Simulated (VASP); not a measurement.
**CoSi: single point with r2SCAN**

CoSi:

```xyz
8
Lattice="4.4307 0.0000 0.0000 0.0000 4.4307 0.0000 0.0000 0.0000 4.4307" Properties=species:S:1:pos:R:3 pbc="T T T"
Co    0.6412    0.6412    0.6412
Co    2.8565    1.5742    3.7896
Co    3.7896    2.8565    1.5742
Co    1.5742    3.7896    2.8565
Si    3.7357    3.7357    3.7357
Si    1.5203    2.9104    0.6951
Si    0.6951    1.5203    2.9104
Si    2.9104    0.6951    1.5203
```

| Property | Result |
| --- | --- |
| Program | VASP 6.6.1 |
| Task | single point |
| Functional | r2SCAN |
| Potentials or basis | VASP PAW PBE potentials, release 64 (Co, Si) |
| Cutoff | 520 eV |
| k mesh | 8 × 8 × 8 |
| Occupations | gaussian, width 0.1 eV |
| Spin | no spin polarisation |

```
Pressure               : -7.4 GPa
Largest force          : 0.012 eV/Å
Band gap on the k mesh : zero (bands 26 and 27 overlap by 0.20 eV)
```

Forces on the atoms (eV/Å):
```
Co  -0.007 -0.007 -0.007
Co  -0.007  0.007  0.007
Co   0.007 -0.007  0.007
Co   0.007  0.007 -0.007
Si   0.003  0.003  0.003
Si   0.003 -0.003 -0.003
Si  -0.003  0.003 -0.003
Si  -0.003 -0.003  0.003
```

Levels at points of the mesh, in eV from the Fermi level:
```tsv
k point	band 24	band 25	band 26	band 27	band 28	band 29
(0.00, 0.00, 0.00)	-0.86	-0.03	-0.03	-0.03	2.68	2.68
(0.50, 0.00, 0.00)	-0.72	-0.51	-0.51	1.02	1.02	1.57
(0.50, 0.50, 0.00)	-1.09	-0.07	-0.07	0.62	0.62	2.13
(0.50, 0.50, 0.50)	-1.31	-0.23	-0.23	-0.23	-0.23	5.83
```

It took 11 min on 1 thread of Intel Xeon 8259CL (shared host), peak memory 0.28 GiB.

Caveat: the cell stands under tension; the PAW data sets were made with another functional, which shifts forces and pressure a little; the run has no spin polarisation. Spin polarisation is off, so any magnetic state and its effect on volume and gap are missing.
